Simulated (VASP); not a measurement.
# BAs in VASP: single point with PBEsol+D3(BJ)

Aim: the single point of BAs with PBEsol+D3(BJ).

Program: VASP 6.6.1. These are calculated values, not measurements. Logs are shortened: lines on timing, memory, paths and dates and some standing lists are left out, and cuts for length are marked.

### Step 1. The cell of the first run

The cell holds a slab with vacuum, 2 atoms: a = 3.344 Å, b = 3.344 Å, c = 21.680 Å, α = 90.00°, β = 90.00°, γ = 120.00°.

### Step 2. Single point, PBEsol+D3(BJ)

Contents of INCAR:

```
SYSTEM = BAs
ALGO = Normal
DIPOL = 0.5 0.5 0.658
EDIFF = 1E-6
ENCUT = 420
GGA = PS
GGA_COMPAT = .FALSE.
IDIPOL = 3
ISIF = 2
ISMEAR = 0
IVDW = 12
LASPH = .TRUE.
LCHARG = .FALSE.
LDIPOL = .TRUE.
LREAL = .FALSE.
LWAVE = .FALSE.
NBANDS = 11
NELM = 120
NELMDL = -8
PREC = Accurate
SIGMA = 0.04
```

Contents of KPOINTS:

```
k-points
0
G
  12 12 1
  0 0 0
```

Contents of POSCAR:

```
BAs
1.0
    3.3444425135      0.0000000000      0.0000000000
   -1.6722212568      2.8963721782      0.0000000000
    0.0000000000      0.0000000000     21.6800000000
B As
1 1
Direct
    0.3333333333      0.6666666667      0.6592058489
    0.0000000000      0.0000000000      0.6564071938
```

Potentials or basis: VASP PAW PBE potentials, release 64 (B, As).

Launch:

```bash
$ cat potpaw_PBE.64/B/POTCAR potpaw_PBE.64/As/POTCAR > POTCAR
$ mpirun -np 1 vasp_std > vasp.out
```

OUTCAR:

```text
SYSTEM = BAs
   EDIFF = 1E-6
   ENCUT = 420
   GGA = PS
   ISIF = 2
   ISMEAR = 0
   IVDW = 12
   LASPH = .TRUE.
   LREAL = .FALSE.
   NELM = 120
   NELMDL = -8
   PREC = Accurate
 IVDW          = 12

 ion  position               nearest neighbor table
   1  0.333  0.667  0.659-   2 1.93   2 1.93   2 1.93
   2  0.000  0.000  0.656-   1 1.93   1 1.93   1 1.93

  LATTYP: Found a hexagonal cell.
 ALAT       =     3.3444425135
 C/A-ratio  =     6.4823957692

  Lattice vectors:

 A1 = (   3.3444425135,   0.0000000000,   0.0000000000)
 A2 = (  -1.6722212568,   2.8963721782,   0.0000000000)
 A3 = (   0.0000000000,   0.0000000000,  21.6800000000)

Analysis of symmetry for initial positions (statically):
=====================================================================
 Subroutine PRICEL returns:
 Original cell was already a primitive cell.

 Routine SETGRP: Setting up the symmetry group for a
 hexagonal supercell.

 Subroutine GETGRP returns: Found  6 space group operations
 (whereof  6 operations were pure point group operations)
 out of a pool of 24 trial point group operations.

The static configuration has the point symmetry C_3v.

Analysis of symmetry for dynamics (positions and initial velocities):
=====================================================================
 Subroutine PRICEL returns:
 Original cell was already a primitive cell.

 Routine SETGRP: Setting up the symmetry group for a
 hexagonal supercell.

 Subroutine GETGRP returns: Found  6 space group operations
 (whereof  6 operations were pure point group operations)
 out of a pool of 24 trial point group operations.

The dynamic configuration has the point symmetry C_3v.

 Subroutine INISYM returns: Found  6 space group operations
 (whereof  6 operations are pure point group operations),
 and found     1 'primitive' translations

----------------------------------------------------------------------------------------

                                     Primitive cell

  volume of cell :     210.0087

  direct lattice vectors                    reciprocal lattice vectors
     3.344442514  0.000000000  0.000000000     0.299003495  0.172629748  0.000000000
    -1.672221257  2.896372178  0.000000000     0.000000000  0.345259497  0.000000000
     0.000000000  0.000000000 21.680000000     0.000000000  0.000000000  0.046125461

  length of vectors
     3.344442514  3.344442514 21.680000000     0.345259497  0.345259497  0.046125461

  position of ions in fractional coordinates (direct lattice)
     0.333333333  0.666666667  0.659205849
     0.000000000  0.000000000  0.656407194

  ion indices of the primitive-cell ions
   primitive index   ion index
                 1           1
                 2           2

----------------------------------------------------------------------------------------

 KPOINTS: k-points

Automatic generation of k-mesh.
 Grid dimensions read from file:
 generate k-points for:   12   12    1

 Generating k-lattice:

  Cartesian coordinates                     Fractional coordinates (reciprocal lattice)
     0.024916958  0.014385812  0.000000000     0.083333333  0.000000000  0.000000000
     0.000000000  0.028771625  0.000000000     0.000000000  0.083333333  0.000000000
     0.000000000  0.000000000  0.046125461     0.000000000  0.000000000  1.000000000

  Length of vectors
     0.028771625  0.028771625  0.046125461

  Shift w.r.t. Gamma in fractional coordinates (k-lattice)
     0.000000000  0.000000000  0.000000000

 Subroutine IBZKPT returns following result:
 ===========================================

 Found     19 irreducible k-points:

 Following reciprocal coordinates:
            Coordinates               Weight
  0.000000  0.000000  0.000000      1.000000
  0.083333 -0.000000  0.000000      6.000000
  0.166667 -0.000000  0.000000      6.000000
  0.250000 -0.000000  0.000000      6.000000
  0.333333 -0.000000  0.000000      6.000000
  0.416667 -0.000000  0.000000      6.000000
[... 11 lines left out ...]
  0.333333  0.250000  0.000000     12.000000
  0.333333  0.333333  0.000000      2.000000
   k-points           NKPTS =     19   k-points in BZ     NKDIM =     19   number of bands    NBANDS=     11
   number of dos      NEDOS =    301   number of ions     NIONS =      2
   total plane-waves  NPLWV =  86400
   dimension x,y,z NGX =    24 NGY =   24 NGZ =  150
   dimension x,y,z NGXF=    48 NGYF=   48 NGZF=  300
   ions per type =               1   1
   NGX,Y,Z   is equivalent  to a cutoff of  11.93, 11.93, 11.50 a.u.
   NGXF,Y,Z  is equivalent  to a cutoff of  23.86, 23.86, 23.00 a.u.
 SYSTEM =  BAs
   PREC   = accura    normal or accurate (medium, high low for compatibility)
   ISTART =      0    job   : 0-new  1-cont  2-samecut
   ICHARG =      2    charge: 1-file 2-atom 10-const
   ISPIN  =      1    spin polarized calculation?
   LNONCOLLINEAR =      F non collinear calculations
   LSORBIT =      F    spin-orbit coupling
   LASPH  =      T    aspherical Exc in radial PAW
   ENCUT  =  420.0 eV  30.87 Ry    5.56 a.u.   5.59  5.59 36.23*2*pi/ulx,y,z
   NELM   =    120;   NELMIN=  2; NELMDL= -8     # of ELM steps
   EDIFF  = 0.1E-05   stopping-criterion for ELM
   LREAL  =      F    real-space projection
[... 7 lines left out ...]
   TEBEG  =    0.0;   TEEND  =   0.0 temperature during run
   PSTRESS=    0.0 pullay stress
   NELECT =       8.0000    total number of electrons
   NUPDOWN=      -1.0000    fix difference up-down
   EMIN   =  10.00;   EMAX   =-10.00  energy-range for DOS
   EFERMI =   0.00;   METHOD = LEGACY
   ISMEAR =     0;   SIGMA  =   0.04  broadening in eV -4-tet -1-fermi 0-gaus
   EFERMI_NEDOS =   21; number of points for ismear=-14 and -15
   IALGO  =     38    algorithm
   IMIX   =      4    mixing-type and parameters
     AMIX     =   0.40;   BMIX     =  1.00
     AMIX_MAG =   1.60;   BMIX_MAG =  1.00
  volume/ion in A,a.u.               =     105.00       708.60
  Fermi-wavevector in a.u.,A,eV,Ry     =   0.550840  1.040937  4.128348  0.303425
  Thomas-Fermi vector in A             =   1.582584
   LORBIT       =      0    0 simple, 1 ext, 2 COOP (PROOUT), +10 PAW based schemes
   GGA     = PS    functional components
   LHFCALC =     F    Hartree Fock is set to
   AEXX    =    0.0000 exact exchange contribution
   IVDW    =    12    specifies the selected vdW correction
   LEPSILON=     F    determine dielectric tensor
   LRPA    =     F    only Hartree local field effects (RPA)
 non-spin polarized calculation
 Gauss-broadening in eV      SIGMA  =   0.04
  energy-cutoff  :      420.00
  volume of cell :      210.01
 maximum number of plane-waves:      4153
 NGX is ok and might be reduce to    24
   NGX = 11   NGY = 11   NGZ = 73

 dipolmoment           0.000000      0.000000     -0.000001 electrons x Angstroem

 number of electron       8.0000002 magnetization

 dipolmoment           0.000000      0.000000      0.002919 electrons x Angstroem

 Free energy of the ion-electron system (eV)
  ---------------------------------------------------
  ext. energy  EPLUGINS =         0.00000000
  ---------------------------------------------------
  free energy    TOTEN  =       -11.24107161 eV

  energy without entropy =      -11.24107161  energy(sigma->0) =      -11.24107161

 E-fermi :  -3.3866     XC(G=0):  -2.0027

 val. band max:       -3.5587039208   @ k =   0.3333   0.3333   0.0000
 cond. band min:      -2.8277727685   @ k =   0.3333   0.3333   0.0000
 fundamental gap:      0.7309311523
 Fermi energy:        -3.3865820681

 k-point     1 :       0.0000    0.0000    0.0000
  band No.  band energies     occupation
      1     -17.5530      2.00000
      2      -7.6405      2.00000
      3      -5.0202      2.00000
      4      -5.0202      2.00000
      5       0.1137      0.00000
      6       0.6889      0.00000
      7       1.1871      0.00000
      8       1.3625      0.00000
      9       1.3625      0.00000
     10       1.4741      0.00000
     11       2.2881      0.00000

 k-point     2 :       0.0833   -0.0000    0.0000
  band No.  band energies     occupation
      1     -17.4538      2.00000
      2      -7.5282      2.00000
      3      -5.6563      2.00000
      4      -5.2419      2.00000
      5       0.2317      0.00000
      6       0.6920      0.00000
      7       1.3075      0.00000
      8       1.5920      0.00000
      9       1.7658      0.00000
     10       1.7995      0.00000
     11       2.4060      0.00000

 k-point     3 :       0.1667   -0.0000    0.0000
  band No.  band energies     occupation
      1     -17.1596      2.00000
      2      -7.1948      2.00000
      3      -7.0557      2.00000
      4      -5.7530      2.00000
      5       0.2669      0.00000
      6       0.6053      0.00000
      7       1.6611      0.00000
      8       1.9646      0.00000
      9       2.5889      0.00000
     10       2.8686      0.00000
     11       2.9502      0.00000

 k-point     4 :       0.2500   -0.0000    0.0000
  band No.  band energies     occupation
      1     -16.6830      2.00000
      2      -8.6398      2.00000
      3      -6.6500      2.00000
      4      -6.3121      2.00000
      5      -0.2170      0.00000
      6       1.0525      0.00000
      7       1.4092      0.00000
      8       2.3112      0.00000
      9       2.5918      0.00000
     10       3.4074      0.00000
     11       3.6620      0.00000
[... 169 lines left out ...]
 k-point    17 :       0.2500    0.2500    0.0000
  band No.  band energies     occupation
      1     -15.2036      2.00000
      2     -10.8935      2.00000
      3      -8.8549      2.00000
      4      -4.8458      2.00000
      5      -1.4643      0.00000
      6       2.3345      0.00000
      7       3.2865      0.00000
      8       3.4784      0.00000
      9       4.0843      0.00000
     10       4.7725      0.00000
     11       4.8342      0.00000

 k-point    18 :       0.3333    0.2500    0.0000
  band No.  band energies     occupation
      1     -14.7237      2.00000
      2     -11.4431      2.00000
      3      -9.3197      2.00000
      4      -4.0763      2.00000
      5      -2.3384      0.00000
      6       2.5880      0.00000
      7       3.0772      0.00000
      8       4.3158      0.00000
      9       5.1683      0.00000
     10       5.8717      0.00000
     11       6.0668      0.00000

 k-point    19 :       0.3333    0.3333    0.0000
  band No.  band energies     occupation
      1     -14.5320      2.00000
      2     -11.4874      2.00000
      3      -9.7201      2.00000
      4      -3.5587      2.00000
      5      -2.8278      0.00000
      6       2.7581      0.00000
      7       3.2873      0.00000
      8       4.9833      0.00000
      9       5.7804      0.00000
     10       6.1838      0.00000
     11       6.6717      0.00000

------------------------ aborting loop because EDIFF is reached ----------------------------------------

 vacuum level on the upper side and lower side of the slab       (xc-potential included)         0.018        -0.035

 Edisp (eV)   -0.18500

 E8    (eV) :    -0.1183

  FORCE on cell =-STRESS in cart. coord.  units (eV):
  Direction    XX          YY          ZZ          XY          YZ          ZX
  --------------------------------------------------------------------------------------
  -------------------------------------------------------------------------------------
  Total       0.60596     0.60596    -0.01163    -0.00000     0.00000    -0.00000
  in kB       4.62294     4.62294    -0.08876    -0.00000     0.00000    -0.00000
  external pressure =        3.05 kB  Pullay stress =        0.00 kB

 VOLUME and BASIS-vectors are now :
 -----------------------------------------------------------------------------
  energy-cutoff  :      420.00
  volume of cell :      210.01
      direct lattice vectors                 reciprocal lattice vectors
     3.344442514  0.000000000  0.000000000     0.299003495  0.172629748  0.000000000
    -1.672221257  2.896372178  0.000000000     0.000000000  0.345259497  0.000000000
     0.000000000  0.000000000 21.680000000     0.000000000  0.000000000  0.046125461

 POSITION                                       TOTAL-FORCE (eV/Angst)
 -----------------------------------------------------------------------------------
     -0.00000      1.93091     14.29158        -0.000000     -0.000000     -0.075420
      0.00000      0.00000     14.23091         0.000000      0.000000      0.075420
 -----------------------------------------------------------------------------------
    total drift:                               -0.000000      0.000000      0.000070

  FREE ENERGIE OF THE ION-ELECTRON SYSTEM (eV)
  ---------------------------------------------------
  free  energy   TOTEN  =       -11.4260729986 eV

  energy  without entropy=      -11.4260729985  energy(sigma->0) =      -11.42607300

 vacuum level on the upper side and lower side of the slab         1.389         1.335
```

Run time: 52 s. Hardware: 1 thread of Intel Xeon 8481C, shared host; peak memory 0.28 GiB.

What came out:

```
Free energy                : -11.4261 eV
Largest force              : 0.075 eV/Å
Band gap on the k mesh     : 0.73 eV
Dispersion energy per atom : -0.092 eV
```

Forces on the atoms (eV/Å):
```
B    0.000  0.000 -0.075
As   0.000  0.000  0.075
```

Levels at points of the mesh, in eV from the valence-band top:
| k point | band 2 | band 3 | band 4 | band 5 | band 6 | band 7 |
| --- | --- | --- | --- | --- | --- | --- |
| (0.00, 0.00, 0.00) | -4.08 | -1.46 | -1.46 | 3.67 | 4.25 | 4.75 |
| (0.50, 0.00, 0.00) | -8.32 | -3.61 | -1.09 | 1.42 | 2.61 | 7.60 |

Caveat: semilocal functionals underestimate gaps, and a narrow one can read as zero; the PAW data sets were made with another functional, which shifts forces and pressure a little.
